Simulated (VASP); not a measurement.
# Ga16N15 (a cell with a defect) in VASP: single point with PBE

Aim: the single point of Ga16N15 (a cell with a defect) with PBE.

Program: VASP 6.6.1. These are calculated values, not measurements. Logs are shortened: lines on timing, memory, paths and dates and some standing lists are left out, and cuts for length are marked.

## 1. The cell of the first run

The cell holds a defect, 31 atoms: a = 6.360 Å, b = 6.360 Å, c = 10.332 Å, α = 90.00°, β = 90.00°, γ = 120.00°.

## 2. Single point, PBE, collinear spin (atoms taken out, then relaxed in part)

Contents of INCAR:

```
PREC = Accurate
ENCUT = 520
EDIFF = 1E-6
ISMEAR = -1
SIGMA = 0.01
LREAL = Auto
LASPH = T
NELM = 150
ALGO = Normal
ISIF = 2
LWAVE = F
LCHARG = F
ISPIN = 2
MAGMOM = 0.5 0 0 0 0 0 0 0 0.5 0 0.5 0 0.5 0 0 0 0 0 0 0 0 0 0 0 0 0 0 0 0 0 0
LORBIT = 11
GGA = PE
NELECT = 281.0
NBANDS = 166
KPAR = 4
```

Contents of KPOINTS:

```
regular mesh
0
Gamma
  4 4 2
```

Contents of POSCAR:

```
Ga16N15
1.0
    6.3600000000      0.0000000000      0.0000000000
   -3.1800000000      5.5079215680      0.0000000000
    0.0000000000      0.0000000000     10.3320000000
Ga N
16 15
Direct
    0.1666666667      0.3333333333     -0.0261788571
    0.1666666667      0.3333333333      0.5022708221
    0.1635813172      0.8317906586     -0.0025175590
    0.1633275801      0.8316637900      0.5018765178
    0.6682093414      0.3364186828     -0.0025175590
    0.6683362100      0.3366724199      0.5018765178
    0.6682093414      0.8317906586     -0.0025175590
    0.6683362100      0.8316637900      0.5018765178
    0.3430796681      0.1569203319      0.2550763315
    0.3346042103      0.1653957897      0.7471551066
    0.3430796681      0.6861593362      0.2550763315
    0.3346042103      0.6692084207      0.7471551066
    0.8138406638      0.1569203319      0.2550763315
    0.8307915793      0.1653957897      0.7471551066
    0.8333333333      0.6666666667      0.2532405304
    0.8333333333      0.6666666667      0.7495034845
    0.1666666667      0.3333333333      0.6902703586
    0.1637574216      0.8318787108      0.1868539990
    0.1664089151      0.8332044576      0.6887187342
    0.6681212892      0.3362425784      0.1868539990
    0.6667955424      0.3335910849      0.6887187342
    0.6681212892      0.8318787108      0.1868539990
    0.6667955424      0.8332044576      0.6887187342
    0.3327104020      0.1672895980      0.4382721963
    0.3346148338      0.1653851662      0.9400718428
    0.3327104020      0.6654208040      0.4382721963
    0.3346148338      0.6692296677      0.9400718428
    0.8345791960      0.1672895980      0.4382721963
    0.8307703323      0.1653851662      0.9400718428
    0.8333333333      0.6666666667      0.4387733035
    0.8333333333      0.6666666667      0.9380988504
```

Potentials or basis: VASP PAW PBE potentials, release 64 (Ga_d, N).

Started as:

```console
$ cat potpaw_PBE.64/Ga_d/POTCAR potpaw_PBE.64/N/POTCAR > POTCAR
$ mpirun -np 4 vasp_std > vasp.out
```

OUTCAR:

```text
PREC = Accurate
   ENCUT = 520
   EDIFF = 1E-6
   ISMEAR = -1
   LREAL = Auto
   LASPH = T
   NELM = 150
   ISIF = 2
   ISPIN = 2
   LORBIT = 11
   GGA = PE
   NELECT = 281.0

 ion  position               nearest neighbor table
   1  0.167  0.333  0.974-  25 1.88  27 1.88  29 1.88
   2  0.167  0.333  0.502-  17 1.94  24 1.94  26 1.94  28 1.94
   3  0.164  0.832  0.997-  31 1.92  27 1.93  25 1.93  18 1.96
   4  0.163  0.832  0.502-  19 1.93  30 1.93  26 1.96  24 1.96
   5  0.668  0.336  0.997-  31 1.92  29 1.93  25 1.93  20 1.96
   6  0.668  0.337  0.502-  21 1.93  30 1.93  28 1.96  24 1.96
   7  0.668  0.832  0.997-  31 1.92  29 1.93  27 1.93  22 1.96
   8  0.668  0.832  0.502-  23 1.93  30 1.93  28 1.96  26 1.96
   9  0.343  0.157  0.255-  24 1.90  18 1.93  20 1.93
  10  0.335  0.165  0.747-  19 1.93  21 1.93  17 1.94  25 1.99
  11  0.343  0.686  0.255-  26 1.90  22 1.93  18 1.93
  12  0.335  0.669  0.747-  19 1.93  23 1.93  17 1.94  27 1.99
  13  0.814  0.157  0.255-  28 1.90  22 1.93  20 1.93
  14  0.831  0.165  0.747-  23 1.93  21 1.93  17 1.94  29 1.99
  15  0.833  0.667  0.253-  30 1.92  22 1.94  20 1.94  18 1.94
  16  0.833  0.667  0.750-  21 1.94  23 1.94  19 1.94  31 1.95
  17  0.167  0.333  0.690-  10 1.94  12 1.94  14 1.94   2 1.94
  18  0.164  0.832  0.187-   9 1.93  11 1.93  15 1.94   3 1.96
  19  0.166  0.833  0.689-  10 1.93  12 1.93   4 1.93  16 1.94
[... 10 lines left out ...]
  30  0.833  0.667  0.439-  15 1.92   8 1.93   6 1.93   4 1.93
  31  0.833  0.667  0.938-   7 1.92   5 1.92   3 1.92  16 1.95

  LATTYP: Found a hexagonal cell.
 ALAT       =     6.3600000000
 C/A-ratio  =     1.6245283019

  Lattice vectors:

 A1 = (   6.3600000000,   0.0000000000,   0.0000000000)
 A2 = (  -3.1800000000,   5.5079215680,   0.0000000000)
 A3 = (   0.0000000000,   0.0000000000,  10.3320000000)

Analysis of symmetry for initial positions (statically):
=====================================================================
 Subroutine PRICEL returns:
 Original cell was already a primitive cell.

 Routine SETGRP: Setting up the symmetry group for a
 hexagonal supercell.

 Subroutine GETGRP returns: Found  6 space group operations
 (whereof  2 operations were pure point group operations)
 out of a pool of 24 trial point group operations.

The static configuration has the point symmetry C_1h.
 The point group associated with its full space group is C_3v.

Analysis of symmetry for dynamics (positions and initial velocities):
=====================================================================
 Subroutine PRICEL returns:
 Original cell was already a primitive cell.

 Routine SETGRP: Setting up the symmetry group for a
 hexagonal supercell.

 Subroutine GETGRP returns: Found  6 space group operations
 (whereof  2 operations were pure point group operations)
 out of a pool of 24 trial point group operations.

The dynamic configuration has the point symmetry C_1h.
 The point group associated with its full space group is C_3v.

Analysis of structural, dynamic, and magnetic symmetry:
=====================================================================
 Subroutine PRICEL returns:
 Original cell was already a primitive cell.

 Routine SETGRP: Setting up the symmetry group for a
 hexagonal supercell.

 Subroutine GETGRP returns: Found  6 space group operations
 (whereof  2 operations were pure point group operations)
 out of a pool of 24 trial point group operations.

The overall configuration has the point symmetry C_1h.
 The point group associated with its full space group is C_3v.

 Subroutine INISYM returns: Found  6 space group operations
 (whereof  2 operations are pure point group operations),
 and found     1 'primitive' translations

----------------------------------------------------------------------------------------

                                     Primitive cell

  volume of cell :     361.9339

  direct lattice vectors                    reciprocal lattice vectors
     6.360000000  0.000000000  0.000000000     0.157232704  0.090778344  0.000000000
    -3.180000000  5.507921568  0.000000000     0.000000000  0.181556688  0.000000000
     0.000000000  0.000000000 10.332000000     0.000000000  0.000000000  0.096786682

  length of vectors
     6.360000000  6.360000000 10.332000000     0.181556688  0.181556688  0.096786682

  position of ions in fractional coordinates (direct lattice)
     0.166666667  0.333333333  0.973821143
     0.166666667  0.333333333  0.502270822
     0.163581317  0.831790659  0.997482441
[... 87 lines left out ...]
 Found      8 irreducible k-points:

 Following reciprocal coordinates:
            Coordinates               Weight
  0.000000  0.000000  0.000000      1.000000
  0.250000  0.000000  0.000000      6.000000
  0.500000  0.000000  0.000000      3.000000
  0.250000  0.250000  0.000000      6.000000
  0.000000  0.000000  0.500000      1.000000
  0.250000  0.000000  0.500000      6.000000
  0.500000  0.000000  0.500000      3.000000
  0.250000  0.250000  0.500000      6.000000
   k-points           NKPTS =      8   k-points in BZ     NKDIM =      8   number of bands    NBANDS=    166
   number of dos      NEDOS =    301   number of ions     NIONS =     31
   total plane-waves  NPLWV = 184320
   dimension x,y,z NGX =    48 NGY =   48 NGZ =   80
   dimension x,y,z NGXF=    96 NGYF=   96 NGZF=  160
   ions per type =              16  15
   NGX,Y,Z   is equivalent  to a cutoff of  12.55, 12.55, 12.87 a.u.
   NGXF,Y,Z  is equivalent  to a cutoff of  25.09, 25.09, 25.74 a.u.
 SYSTEM =  unknown system
   PREC   = accura    normal or accurate (medium, high low for compatibility)
   ISTART =      0    job   : 0-new  1-cont  2-samecut
   ICHARG =      2    charge: 1-file 2-atom 10-const
   ISPIN  =      2    spin polarized calculation?
   LNONCOLLINEAR =      F non collinear calculations
   LSORBIT =      F    spin-orbit coupling
   LASPH  =      T    aspherical Exc in radial PAW
   ENCUT  =  520.0 eV  38.22 Ry    6.18 a.u.  11.83 11.83 19.21*2*pi/ulx,y,z
   NELM   =    150;   NELMIN=  2; NELMDL= -5     # of ELM steps
   EDIFF  = 0.1E-05   stopping-criterion for ELM
   LREAL  =      T    real-space projection
   EDIFFG = 0.1E-04   stopping-criterion for IOM
   NSW    =      0    number of steps for IOM
   IBRION =     -1    ionic relax: 0-MD 1-quasi-New 2-CG
   NFREE  =      0    steps in history (QN), initial steepest desc. (CG)
   ISIF   =      2    stress and relaxation
   ISYM   =      2    0-nonsym 1-usesym 2-fastsym
   POTIM  = 0.5000    time-step for ionic-motion
   TEBEG  =    0.0;   TEEND  =   0.0 temperature during run
   PSTRESS=    0.0 pullay stress
   NELECT =     281.0000    total number of electrons
   NUPDOWN=      -1.0000    fix difference up-down
   EMIN   =  10.00;   EMAX   =-10.00  energy-range for DOS
   EFERMI =   0.00;   METHOD = LEGACY
   ISMEAR =    -1;   SIGMA  =   0.01  broadening in eV -4-tet -1-fermi 0-gaus
   EFERMI_NEDOS =   21; number of points for ismear=-14 and -15
   IALGO  =     38    algorithm
   IMIX   =      4    mixing-type and parameters
     AMIX     =   0.40;   BMIX     =  1.00
     AMIX_MAG =   1.60;   BMIX_MAG =  1.00
  volume/ion in A,a.u.               =      11.68        78.79
  Fermi-wavevector in a.u.,A,eV,Ry     =   1.504644  2.843365 30.802972  2.263955
  Thomas-Fermi vector in A             =   2.615597
   LORBIT       =     11    0 simple, 1 ext, 2 COOP (PROOUT), +10 PAW based schemes
   GGA     = PE    functional components
   LHFCALC =     F    Hartree Fock is set to
   AEXX    =    0.0000 exact exchange contribution
   IVDW    =     0    specifies the selected vdW correction
   LEPSILON=     F    determine dielectric tensor
   LRPA    =     F    only Hartree local field effects (RPA)
 spin polarized calculation
  energy-cutoff  :      520.00
  volume of cell :      361.93
 maximum number of plane-waves:      9768
 NGX is ok and might be reduce to    48

 number of electron     281.0000014 magnetization       0.1250423

 Free energy of the ion-electron system (eV)
  ---------------------------------------------------
  ext. energy  EPLUGINS =         0.00000000
  ---------------------------------------------------
  free energy    TOTEN  =      -195.32774889 eV

  energy without entropy =     -195.32528934  energy(sigma->0) =     -195.32651912

 E-fermi :   5.5251     XC(G=0): -11.5250

 val. band max:        5.2330563068   @ k =   0.0000   0.0000   0.0000
 cond. band min:       5.5310274040   @ k =   0.2500   0.2500   0.0000
 fundamental gap:      0.2979710972
 Fermi energy:         5.5250662601

 spin component 1

 k-point     1 :       0.0000    0.0000    0.0000
  band No.  band energies     occupation
      1     -10.8542      1.00000
      2     -10.3549      1.00000
      3     -10.3218      1.00000
      4     -10.1973      1.00000
      5     -10.1973      1.00000
      6      -9.9011      1.00000
[... 1229 lines left out ...]
    151      11.2049      0.00000
    152      11.3915      0.00000
 Fermi energy:         5.5250662601

 spin component 2

 k-point     1 :       0.0000    0.0000    0.0000
  band No.  band energies     occupation
      1     -10.8497      1.00000
      2     -10.3510      1.00000
      3     -10.3185      1.00000
      4     -10.1921      1.00000
      5     -10.1921      1.00000
      6      -9.8978      1.00000
[... 1229 lines left out ...]
    151      11.2109      0.00000
    152      11.3953      0.00000
 [bands above 152 left out]

------------------------ aborting loop because EDIFF is reached ----------------------------------------

  FORCE on cell =-STRESS in cart. coord.  units (eV):
  Direction    XX          YY          ZZ          XY          YZ          ZX
  --------------------------------------------------------------------------------------
  -------------------------------------------------------------------------------------
  Total       -2.0089994     -2.0089994     -0.8959256      0.0000000      0.0000000      0.0000000
  in kB       -8.8932631     -8.8932631     -3.9660049      0.0000000      0.0000000      0.0000000
  external PRESSURE =      -7.2508437 kB  Pullay stress =       0.0000000 kB

 VOLUME and BASIS-vectors are now :
 -----------------------------------------------------------------------------
  energy-cutoff  :      520.00
  volume of cell :      361.93
      direct lattice vectors                 reciprocal lattice vectors
     6.360000000  0.000000000  0.000000000     0.157232704  0.090778344  0.000000000
    -3.180000000  5.507921568  0.000000000     0.000000000  0.181556688  0.000000000
     0.000000000  0.000000000 10.332000000     0.000000000  0.000000000  0.096786682

 POSITION                                       TOTAL-FORCE (eV/Angst)
 -----------------------------------------------------------------------------------
      0.00000      1.83597     10.06152         0.000000     -0.000000     -0.010738
      0.00000      1.83597      5.18946         0.000000     -0.000000      0.004911
     -1.60472      4.58144     10.30599        -0.001442     -0.000832     -0.008193
     -1.60593      4.58074      5.18539        -0.007603     -0.004390     -0.004264
      3.18000      1.85297     10.30599         0.000000      0.001665     -0.008193
      3.18000      1.85437      5.18539        -0.000000      0.008779     -0.004264
[... 23 lines left out ...]
      3.18000      3.67195      4.53341         0.000000     -0.000000     -0.006165
      3.18000      3.67195      9.69244         0.000000     -0.000000      0.004235
 -----------------------------------------------------------------------------------
    total drift:                                0.000004     -0.000009      0.015865

  FREE ENERGIE OF THE ION-ELECTRON SYSTEM (eV)
  ---------------------------------------------------
  free  energy   TOTEN  =      -195.3277488944 eV

  energy  without entropy=     -195.3252893386  energy(sigma->0) =     -195.32651912

 total charge

# of ion       s       p       d       tot
------------------------------------------
    1        0.834   0.849  10.151  11.834
    2        0.773   0.879  10.181  11.833
    3        0.777   0.897  10.188  11.862
    4        0.779   0.884  10.178  11.842
    5        0.777   0.897  10.188  11.862
    6        0.779   0.884  10.178  11.842
[... 23 lines left out ...]
   30        1.221   2.532   0.000   3.753
   31        1.221   2.533   0.000   3.754
--------------------------------------------------
tot         31.044  51.642 162.711 245.397

 magnetization (x)

# of ion       s       p       d       tot
------------------------------------------
    1       -0.000   0.002   0.001   0.003
    2        0.000  -0.000  -0.000   0.000
    3       -0.000  -0.000   0.000  -0.000
    4       -0.000   0.000   0.000   0.000
    5       -0.000  -0.000   0.000  -0.000
    6       -0.000   0.000   0.000   0.000
[... 23 lines left out ...]
   30       -0.000  -0.000   0.000  -0.000
   31       -0.000   0.000   0.000   0.000
--------------------------------------------------
tot          0.005   0.056   0.006   0.067
```

It took 8.9 min on 4 MPI ranks of Intel Xeon Platinum 8488C (Sapphire Rapids), shared host; peak memory 0.95 GiB.

What came out:

```yaml
Free_energy: -195.3277 eV
Largest_force: 0.021 eV/Å
Net_moment: 0.13 μB per cell
Valence_electrons_inside_the_program's_atomic_spheres: Ga 11.83, 11.86, 11.84, 11.76, 11.85 (each value once); N 3.74, 3.73, 3.75 (each value once)
```

Forces in eV/Å, atoms in the order of the input:
```
Ga   0.000  0.000 -0.011
Ga   0.000  0.000  0.005
Ga  -0.001 -0.001 -0.008
Ga  -0.008 -0.004 -0.004
Ga   0.000  0.002 -0.008
Ga   0.000  0.009 -0.004
Ga   0.001 -0.001 -0.008
Ga   0.008 -0.004 -0.004
Ga   0.006 -0.003  0.019
Ga  -0.010  0.006 -0.011
Ga   0.000  0.007  0.019
Ga   0.000 -0.011 -0.011
Ga  -0.006 -0.003  0.019
Ga   0.010  0.006 -0.011
Ga   0.000  0.000  0.021
Ga   0.000  0.000 -0.004
N    0.000  0.000  0.011
N   -0.007 -0.004 -0.008
N    0.004  0.002  0.012
N    0.000  0.009 -0.008
N    0.000 -0.005  0.012
N    0.007 -0.004 -0.008
N   -0.004  0.002  0.012
N   -0.005  0.003 -0.017
N   -0.006  0.003  0.011
N    0.000 -0.006 -0.017
N    0.000 -0.007  0.011
N    0.005  0.003 -0.017
N    0.006  0.003  0.011
N    0.000  0.000 -0.006
N    0.000  0.000  0.004
```

Levels at points of the mesh, in eV from the Fermi level:
Spin up:
```tsv
k point	band 138	band 139	band 140	band 141	band 142	band 143
(0.00, 0.00, 0.00)	-0.83	-0.65	-0.29	-0.29	2.08	2.79
(0.50, 0.00, 0.00)	-0.97	-0.95	-0.74	0.06	1.63	3.13
(0.00, 0.00, 0.50)	-0.74	-0.70	-0.32	-0.32	2.14	2.95
(0.50, 0.00, 0.50)	-1.15	-0.96	-0.88	0.04	1.70	3.16
```
Spin down:
```csv
k point,band 138,band 139,band 140,band 141,band 142,band 143
"(0.00, 0.00, 0.00)",-0.82,-0.65,-0.29,-0.29,2.09,2.81
"(0.50, 0.00, 0.00)",-0.97,-0.95,-0.74,0.15,1.68,3.16
"(0.00, 0.00, 0.50)",-0.73,-0.65,-0.31,-0.31,2.15,2.96
"(0.50, 0.00, 0.50)",-1.14,-0.96,-0.88,0.13,1.74,3.19
```

Caveat: the cell carries a net charge on a neutralising background, which shifts energy and pressure; the cell differs from its parent crystal (atoms taken out, then relaxed in part); the cell is charged against a uniform background, so pressure and absolute levels hang on convention.
